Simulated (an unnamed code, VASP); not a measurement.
## One calculation of AlTlCl3, two programs

```xyz
10
Lattice="3.3863 1.9551 5.5298 -3.3863 1.9551 5.5298 0.0000 -3.9102 5.5298" Properties=species:S:1:pos:R:3 pbc="T T T"
Al    0.0000    0.0000    8.2948
Al    0.0000    0.0000    0.0000
Tl    0.0000    0.0000   12.4421
Tl    0.0000    0.0000    4.1474
Cl    1.8896   -0.6374    9.6772
Cl   -0.3928    1.9551    9.6772
Cl   -1.4968   -1.3177    9.6772
Cl   -1.8896    0.6374    6.9123
Cl    0.3928   -1.9551    6.9123
Cl    1.4968    1.3177    6.9123
```

Alike in both runs: task relaxation of cell and atoms; functional PBE; k mesh 4 × 4 × 4; occupations gaussian, width 0.1 eV; no spin polarisation.

|  | VASP | unnamed code |
| --- | --- | --- |
| version | VASP 6.6.1 | unnamed code |
| potentials or method | VASP PAW PBE potentials, release 64 (Al, Tl_d, Cl) | scalar-relativistic, plane waves, PAW |
| plane-wave cutoff (eV) | 600 | 420 |
| valence electrons in the cell | 74 | 74 |

|  | VASP | unnamed code | unnamed code less VASP |
| --- | --- | --- | --- |
| gap on the k mesh at the Fermi level, each at its own relaxed structure (eV) | none | none | - |
| relaxed volume (Å³/atom) | 26.38 | 26.34 | -0.040 |
| relaxed length of the cell vector where the two differ most in proportion (Å) | 7.184 | 7.193 | +0.0092 |

A gap of «none» marks a metal or a gap that the smearing closes.

Neither program's run includes spin-orbit coupling. Noted on VASP's run: the volume moved by over 15 %.

Run times:

|  | VASP | unnamed code |
| --- | --- | --- |
| wall time | not given | 119 s |
| run on | 1 core | 1 thread |
| processor | AMD EPYC 9R14 (Zen 4) | AMD EPYC (Zen 3) |
| launch command | `mpirun -np 1 vasp_std > vasp.out` | `dft run input.yaml --threads 1 --pin off --max-ram 2560MiB --backend cpu --events-out ev --progress --plain --runs-dir out` |

Each time is that of a single run on a shared host, so it is rough. The unnamed code's time covers its whole relaxation, of 7 steps. The unnamed code was a development build.
